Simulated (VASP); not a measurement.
Input of a VASP 6.6.1 run:

File INCAR:

```
SYSTEM = GaP
PREC     = Accurate       ! precision mode
ENCUT    = 450            ! plane-wave cutoff, eV
EDIFF    = 1E-7           ! SCF threshold, eV
ISMEAR   = 0              ! smearing method
SIGMA    = 0.02           ! smearing width, eV
LREAL    = .False.        ! projectors in reciprocal space
LASPH    = .True.         ! aspherical terms in the spheres
NELM     = 120            ! most SCF steps
ALGO     = Normal         ! electronic algorithm
ISIF     = 2              ! what is computed and relaxed
LWAVE    = .False.        ! write WAVECAR
LCHARG   = .False.        ! write CHGCAR
GGA      = PE             ! functional
IBRION   = 2              ! ionic algorithm
NSW      = 60             ! ionic steps
EDIFFG   = -0.002         ! ionic threshold
GGA_COMPAT= .False.      
NELMIN   = 4
```

The input KPOINTS:

```
regular mesh
0
Gamma
  9 9 9
  0 0 0
```

POSCAR

```
GaP
1.0
    0.0440477108      2.7557349078      2.7557349078
    2.7557349078      0.0440477108      2.7557349078
    2.7557349078      2.7557349078      0.0440477108
Ga P
1 1
Direct
    0.0000000000      0.0000000000      0.0000000000
    0.2500000000      0.2500000000      0.2500000000
```

Potentials or basis: VASP PAW PBE potentials, release 64 (Ga_d, P).

Command:

```sh
$ cat potpaw_PBE.64/Ga_d/POTCAR potpaw_PBE.64/P/POTCAR > POTCAR
$ mpirun -np 1 vasp_std > vasp.out
```

Estimate the band gap on the k mesh.

1.51 eV (least direct gap 1.65 eV).

What does it give for the energy gained by relaxing?

1.0 meV/atom.

The path:
```tsv
step	energy change (eV)	largest force (eV/Å)	pressure (GPa)
1	0.0000	0.1869	1.69
2	-0.0019	0.0224	1.64
3	-0.0019	0.0001	1.62
```

Caveat: the cell differs from its parent crystal (strained cell). A k mesh can miss the band edges.

Timing: the PBE relaxation behind this (2 atoms in its input) took 44 s of wall time on one MPI rank of virtual AMD Turin. The host was shared with other jobs.
